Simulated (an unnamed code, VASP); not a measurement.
# Cd in VASP and in the unnamed code

The input POSCAR:

```
Cd
1.0
    2.9617840135      0.0000000000      0.0000000000
   -1.4808920068      2.5649801962      0.0000000000
    0.0000000000      0.0000000000      5.7970252190
Cd
2
Direct
    0.3333333333      0.6666666667      0.2500000000
    0.6666666667      0.3333333333      0.7500000000
```

Contents of INCAR.step1:

```
SYSTEM = Cd
PREC     = Accurate       ! precision mode
ENCUT    = 520            ! plane-wave cutoff, eV
ISMEAR   = 0              ! smearing method
SIGMA    = 0.1            ! smearing width, eV
LREAL    = .FALSE.        ! projectors in reciprocal space
LASPH    = .TRUE.         ! aspherical terms in the spheres
NELM     = 60             ! most SCF steps
NBANDS   = 19             ! bands
GGA      = PE             ! functional
ALGO     = Normal         ! electronic algorithm
EDIFF    = 1E-4           ! SCF threshold, eV
LWAVE    = .TRUE.         ! write WAVECAR
LCHARG   = .FALSE.        ! write CHGCAR
```

Contents of INCAR.step2:

```
SYSTEM = Cd
PREC     = Accurate       ! precision mode
ENCUT    = 520            ! plane-wave cutoff, eV
EDIFF    = 1E-6           ! SCF threshold, eV
ISMEAR   = 0              ! smearing method
SIGMA    = 0.1            ! smearing width, eV
LREAL    = .FALSE.        ! projectors in reciprocal space
LASPH    = .TRUE.         ! aspherical terms in the spheres
NELM     = 60             ! most SCF steps
ALGO     = Normal         ! electronic algorithm
ISIF     = 2              ! what is computed and relaxed
LWAVE    = .FALSE.        ! write WAVECAR
LCHARG   = .FALSE.        ! write CHGCAR
METAGGA  = R2SCAN         ! meta-GGA
LMIXTAU  = .TRUE.       
NBANDS   = 19             ! bands
ISTART   = 1
```

File KPOINTS:

```
regular mesh
0
G
  24 24 10
  0 0 0
```

Input for the unnamed code:

```yaml
crystal:
  lattice:
    - [2.9617840135, 0.0, 0.0]
    - [-1.4808920068, 2.5649801962, 0.0]
    - [0.0, 0.0, 5.797025219]
  atoms:
    - { symbol: Cd, position: [0.3333333333, 0.6666666667, 0.25] }
    - { symbol: Cd, position: [0.6666666667, 0.3333333333, 0.75] }
basis:
  ecutwfc: 500
kpoints:
  mp_grid: { grid: [24, 24, 10] }
hamiltonian:
  xc: r2scan
scf:
  occupations: { method: gaussian, width: 0.1 }
output:
  forces: true
  stress: true
  eigenvalues: true
```

Alike in both runs: task single point; functional r2SCAN; k mesh 24 × 24 × 10; occupations gaussian, width 0.1 eV; no spin polarisation.

|  | VASP | unnamed code |
| --- | --- | --- |
| version | VASP 6.6.1 | unnamed code |
| potentials or method | VASP PAW PBE potentials, release 64 (Cd) | scalar-relativistic, plane waves, PAW |
| plane-wave cutoff (eV) | 520 | 500 |
| valence electrons in the cell | 24 | 40 |

The unnamed code gave:

| Item | Value |
| --- | --- |
| gap on the k mesh at the Fermi level (eV) | none |
| pressure (GPa) | 0.1 |
| traceless stress, the component that is largest in VASP (GPa) | -0.23 |

Question: What did VASP give for the same quantities?

Answer: gap on the k mesh at the Fermi level (eV): none; pressure (GPa): 0.4; traceless stress, the component that is largest in VASP (GPa): -0.39.

VASP's potentials were made for PBE, not for r2SCAN. A gap of «none» marks a metal or a gap that the smearing closes. The functional is the same, so the differences come from potentials, cutoffs and numerics. VASP's potentials hold 24 valence electrons a cell and the unnamed code's 40, so a difference there can come from the potentials and not from the codes.

Cost of the runs:

|  | VASP | unnamed code |
| --- | --- | --- |
| wall time | not given | 34 s |
| run on | 1 core | 1 thread |
| processor | Intel Xeon 8259CL | Arm Neoverse V2 |
| launch command | `mpirun -np 1 vasp_std > vasp.out` | `dft run input.yaml --threads 1 --pin off --max-ram 2560MiB --backend cpu --events-out ev --progress --plain --runs-dir out` |

Each run was timed once on a shared host, so it is rough. A run may also have computed things that aren't shown. The unnamed code was a development build. These times show the scale of the cost.
